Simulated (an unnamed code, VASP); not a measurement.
# Ge: VASP beside the unnamed code

The input POSCAR:

```
Ge
1.0
    1.4657321311     -2.5557692658      0.0000000000
    1.4657321311      2.5557692658      0.0000000000
    0.0000000000      0.0000000000      4.7275957900
Ge
2
Direct
    0.6665533700      0.3334466300      0.2500000000
    0.3334466300      0.6665533700      0.7500000000
```

The input INCAR.step1:

```
ALGO = Normal
EDIFF = 1E-4
ENCUT = 520
GGA = PE
ISMEAR = 0
LASPH = True
LCHARG = False
LREAL = False
LWAVE = True
NBANDS = 21
NELM = 100
PREC = Accurate
SIGMA = 0.15
```

INCAR.step2

```
ALGO = Normal
EDIFF = 1E-6
ENCUT = 520
ISIF = 2
ISMEAR = 0
ISTART = 1
LASPH = True
LCHARG = False
LMIXTAU = True
LREAL = False
LWAVE = False
METAGGA = R2SCAN
NBANDS = 21
NELM = 100
PREC = Accurate
SIGMA = 0.15
```

File KPOINTS:

```
k-points
0
Gamma
  18 18 10
```

Input for the unnamed code:

```yaml
crystal:
  lattice:
    - [1.4657321311, -2.5557692658, 0.0]
    - [1.4657321311, 2.5557692658, 0.0]
    - [0.0, 0.0, 4.72759579]
  atoms:
    - { symbol: Ge, position: [0.66655337, 0.33344663, 0.25] }
    - { symbol: Ge, position: [0.33344663, 0.66655337, 0.75] }
basis:
  ecutwfc: 500
kpoints:
  mp_grid: { grid: [18, 18, 10] }
hamiltonian:
  xc: r2scan
scf:
  occupations: { method: gaussian, width: 0.15 }
output:
  forces: true
  stress: true
  eigenvalues: true
```

Change from the starting cell: strain -0.0150 x Voigt [1, 1, 0, 0, 0, 0], atoms carried along.

Alike in both runs: task single point; functional r2SCAN; k mesh 18 × 18 × 10; occupations gaussian, width 0.15 eV; no spin polarisation.

|  | VASP | unnamed code |
| --- | --- | --- |
| version | VASP 6.6.1 | unnamed code |
| potentials or method | VASP PAW PBE potentials, release 64 (Ge_d) | scalar-relativistic, plane waves, PAW |
| plane-wave cutoff (eV) | 520 | 500 |
| valence electrons in the cell | 28 | 28 |

|  | VASP | unnamed code | unnamed code less VASP |
| --- | --- | --- | --- |
| gap on the k mesh at the Fermi level (eV) | none | none | - |
| pressure (GPa) | 4.1 | 4.3 | +0.23 |
| traceless stress, the component that is largest in VASP (GPa) | 0.38 | 0.35 | -0.030 |

VASP's potentials were made for PBE, not for r2SCAN. A gap of «none» marks a metal or a gap that the smearing closes. The functional is the same, so the differences come from potentials, cutoffs and numerics.

Time and hardware:

|  | VASP | unnamed code |
| --- | --- | --- |
| wall time | not given | 63 s |
| run on | 1 core | 1 thread |
| processor | Intel Xeon 6975P-C (Granite Rapids) | Intel Xeon at 2.5 GHz (Skylake/Cascade Lake) |
| launch command | `mpirun -np 1 vasp_std > vasp.out` | `dft run input.yaml --threads 1 --pin off --max-ram 2560MiB --backend cpu --events-out ev --progress --plain --runs-dir out` |

Each run was timed once on a host shared with other jobs, which can slow it. A run may also have computed things that aren't shown. The unnamed code was a development build.
